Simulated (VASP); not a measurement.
# TiAl3 in VASP: single point with PBE

Aim: the single point of TiAl3 with PBE.

Everything below comes from runs of VASP 6.6.1. Logs are shortened: lines on timing, memory, paths and dates and some standing lists are left out, and cuts for length are marked.

### 1 The cell of the first run

The cell holds a slab with vacuum, 8 atoms: a = 3.959 Å, b = 4.032 Å, c = 25.627 Å, α = 90.00°, β = 90.00°, γ = 90.00°.

### 2 Single point, PBE

Input file INCAR:

```
ALGO = Normal
DIPOL = 0.5 0.5 0.449
EDIFF = 1E-6
ENCUT = 400
GGA = PE
GGA_COMPAT = False
IDIPOL = 3
ISIF = 2
ISMEAR = 0
LASPH = True
LCHARG = True
LDIPOL = True
LELF = True
LREAL = False
LVACPOTAV = True
LVHAR = True
LWAVE = False
NBANDS = 31
NELM = 120
NELMDL = -8
PREC = Accurate
SIGMA = 0.1
```

Input file KPOINTS:

```
k-points
0
Gamma
  7 7 1
```

Input file POSCAR:

```
TiAl3
1.0
    3.9591000000      0.0000000000      0.0000000000
    0.0000000000      4.0315000000      0.0000000000
    0.0000000000      0.0000000000     25.6271998831
Al Ti
6 2
Direct
    0.5000000000      0.0000000000      0.3316788427
    0.0000000000      0.5000000000      0.3316788427
    0.5000000000      0.5000000000      0.4147395902
    0.0000000000      0.5000000000      0.4867521167
    0.0000000000      0.0000000000      0.5679953690
    0.5000000000      0.5000000000      0.5670826587
    0.0000000000      0.0000000000      0.4019973104
    0.5000000000      0.0000000000      0.4921425272
```

Potentials or basis: VASP PAW PBE potentials, release 64 (Al, Ti_sv).

Run with:

```
$ cat potpaw_PBE.64/Al/POTCAR potpaw_PBE.64/Ti_sv/POTCAR > POTCAR
$ mpirun -np 1 vasp_std > vasp.out
```

OUTCAR:

```text
EDIFF = 1E-6
   ENCUT = 400
   GGA = PE
   ISIF = 2
   ISMEAR = 0
   LASPH = True
   LREAL = False
   NELM = 120
   NELMDL = -8
   PREC = Accurate

 ion  position               nearest neighbor table
   1  0.500  0.000  0.332-   7 2.68   7 2.68   2 2.83   2 2.83   2 2.83   2 2.83   3 2.93   3 2.93

   2  0.000  0.500  0.332-   7 2.70   7 2.70   1 2.83   1 2.83   1 2.83   1 2.83   3 2.91   3 2.91

   3  0.500  0.500  0.415-   4 2.71   4 2.71   8 2.83   8 2.83   7 2.84   7 2.84   7 2.84   7 2.84
                             2 2.91   2 2.91   1 2.93   1 2.93
   4  0.000  0.500  0.487-   3 2.71   3 2.71   8 2.83   8 2.83   8 2.83   8 2.83   6 2.86   6 2.86
                             5 2.90   5 2.90   7 2.96   7 2.96
   5  0.000  0.000  0.568-   8 2.77   8 2.77   6 2.83   6 2.83   6 2.83   6 2.83   4 2.90   4 2.90

   6  0.500  0.500  0.567-   8 2.78   8 2.78   5 2.83   5 2.83   5 2.83   5 2.83   4 2.86   4 2.86

   7  0.000  0.000  0.402-   1 2.68   1 2.68   2 2.70   2 2.70   3 2.84   3 2.84   3 2.84   3 2.84
                             4 2.96   4 2.96
   8  0.500  0.000  0.492-   5 2.77   5 2.77   6 2.78   6 2.78   3 2.83   3 2.83   4 2.83   4 2.83
                             4 2.83   4 2.83

  LATTYP: Found a simple orthorhombic cell.
 ALAT       =     3.9591000000
 B/A-ratio  =     1.0182869844
 C/A-ratio  =     6.4729862552

  Lattice vectors:

 A1 = (   3.9591000000,   0.0000000000,   0.0000000000)
 A2 = (   0.0000000000,   4.0315000000,   0.0000000000)
 A3 = (   0.0000000000,   0.0000000000,  25.6271998831)

Analysis of symmetry for initial positions (statically):
=====================================================================
 Subroutine PRICEL returns:
 Original cell was already a primitive cell.

 Routine SETGRP: Setting up the symmetry group for a
 simple orthorhombic supercell.

 Subroutine GETGRP returns: Found  4 space group operations
 (whereof  4 operations were pure point group operations)
 out of a pool of  8 trial point group operations.

The static configuration has the point symmetry C_2v.

Analysis of symmetry for dynamics (positions and initial velocities):
=====================================================================
 Subroutine PRICEL returns:
 Original cell was already a primitive cell.

 Routine SETGRP: Setting up the symmetry group for a
 simple orthorhombic supercell.

 Subroutine GETGRP returns: Found  4 space group operations
 (whereof  4 operations were pure point group operations)
 out of a pool of  8 trial point group operations.

The dynamic configuration has the point symmetry C_2v.

 Subroutine INISYM returns: Found  4 space group operations
 (whereof  4 operations are pure point group operations),
[... 113 lines left out ...]
   EFERMI =   0.00;   METHOD = LEGACY
   ISMEAR =     0;   SIGMA  =   0.10  broadening in eV -4-tet -1-fermi 0-gaus
   EFERMI_NEDOS =   21; number of points for ismear=-14 and -15
   IALGO  =     38    algorithm
   IMIX   =      4    mixing-type and parameters
     AMIX     =   0.40;   BMIX     =  1.00
     AMIX_MAG =   1.60;   BMIX_MAG =  1.00
  volume/ion in A,a.u.               =      51.13       345.04
  Fermi-wavevector in a.u.,A,eV,Ry     =   0.766602  1.448667  7.995849  0.587678
  Thomas-Fermi vector in A             =   1.866976
   LORBIT       =      0    0 simple, 1 ext, 2 COOP (PROOUT), +10 PAW based schemes
   GGA     = PE    functional components
   LHFCALC =     F    Hartree Fock is set to
   AEXX    =    0.0000 exact exchange contribution
   IVDW    =     0    specifies the selected vdW correction
   LEPSILON=     F    determine dielectric tensor
   LRPA    =     F    only Hartree local field effects (RPA)
 non-spin polarized calculation
 Gauss-broadening in eV      SIGMA  =   0.10
  energy-cutoff  :      400.00
  volume of cell :      409.04
 maximum number of plane-waves:      7499
 NGX is ok and might be reduce to    28
   NGX = 13   NGY = 13   NGZ = 83

 dipolmoment           0.000000      0.000000     -0.015334 electrons x Angstroem

 number of electron      41.9999993 magnetization

 dipolmoment           0.000000      0.000000      0.009582 electrons x Angstroem

 Free energy of the ion-electron system (eV)
  ---------------------------------------------------
  ext. energy  EPLUGINS =         0.00000000
  ---------------------------------------------------
  free energy    TOTEN  =       -38.10742678 eV

  energy without entropy =      -38.08672229  energy(sigma->0) =      -38.09707454

 E-fermi :  -0.2630     XC(G=0):  -4.1598

 val. band max:       -0.2842220478   @ k =   0.2857   0.4286   0.0000
 cond. band min:      -0.2419281397   @ k =   0.4286   0.1429   0.0000
 fundamental gap:      0.0422939081
 Fermi energy:        -0.2630297131

 k-point     1 :       0.0000    0.0000    0.0000
  band No.  band energies     occupation
      1     -57.0382      2.00000
      2     -56.9749      2.00000
      3     -33.3792      2.00000
      4     -33.3274      2.00000
      5     -33.3184      2.00000
      6     -33.3146      2.00000
[... 533 lines left out ...]
     30       1.3918      0.00000
     31       3.0709      0.00000

------------------------ aborting loop because EDIFF is reached ----------------------------------------

  FORCE on cell =-STRESS in cart. coord.  units (eV):
  Direction    XX          YY          ZZ          XY          YZ          ZX
  --------------------------------------------------------------------------------------
  -------------------------------------------------------------------------------------
  Total       -3.7960847     -3.9266738      0.9364193      0.0000000      0.0000000      0.0000000
  in kB      -14.8690146    -15.3805233      3.6678928      0.0000000      0.0000000      0.0000000
  external PRESSURE =      -8.8605484 kB  Pullay stress =       0.0000000 kB

 VOLUME and BASIS-vectors are now :
 -----------------------------------------------------------------------------
  energy-cutoff  :      400.00
  volume of cell :      409.04
      direct lattice vectors                 reciprocal lattice vectors
     3.959100000  0.000000000  0.000000000     0.252582658  0.000000000  0.000000000
     0.000000000  4.031500000  0.000000000     0.000000000  0.248046633  0.000000000
     0.000000000  0.000000000 25.627199883     0.000000000  0.000000000  0.039021040

 POSITION                                       TOTAL-FORCE (eV/Angst)
 -----------------------------------------------------------------------------------
      1.97955      0.00000      8.50000         0.000000      0.000000     -0.262446
      0.00000      2.01575      8.50000         0.000000      0.000000     -0.194974
      1.97955      2.01575     10.62861         0.000000      0.000000     -0.434707
      0.00000      2.01575     12.47409         0.000000      0.000000     -0.057518
      0.00000      0.00000     14.55613         0.000000      0.000000     -0.032001
      1.97955      2.01575     14.53274         0.000000      0.000000      0.105876
      0.00000      0.00000     10.30207         0.000000      0.000000      0.765673
      1.97955      0.00000     12.61223         0.000000      0.000000      0.110098
 -----------------------------------------------------------------------------------
    total drift:                                0.000000     -0.000000      0.000822

  FREE ENERGIE OF THE ION-ELECTRON SYSTEM (eV)
  ---------------------------------------------------
  free  energy   TOTEN  =       -38.1074267835 eV

  energy  without entropy=      -38.0867222903  energy(sigma->0) =      -38.09707454

 vacuum level on the upper side and lower side of the slab         4.065         3.956
```

Run time: 7.1 min. Hardware: 1 thread of AMD EPYC 7R13 (Zen 3), shared host; peak memory 0.36 GiB.

Results:

| Property | Result |
| --- | --- |
| Free energy | -38.1074 eV |
| Largest force | 0.766 eV/Å |
| Band gap on the k mesh | zero (band 21 reaches 0.21 eV, above the bottom of band 22 at -0.39 eV) |

Forces in eV/Å, atoms in the order of the input:
```
Al   0.000  0.000 -0.262
Al   0.000  0.000 -0.195
Al   0.000  0.000 -0.435
Al   0.000  0.000 -0.058
Al   0.000  0.000 -0.032
Al   0.000  0.000  0.106
Ti   0.000  0.000  0.766
Ti   0.000  0.000  0.110
```

Levels at points of the mesh, in eV from the Fermi level:
```tsv
k point	band 17	band 18	band 19	band 20	band 21	band 22	band 23	band 24	band 25	band 26
(0.00, 0.00, 0.00)	-1.05	-0.99	-0.81	-0.67	-0.49	0.08	0.34	0.64	1.07	2.40
```
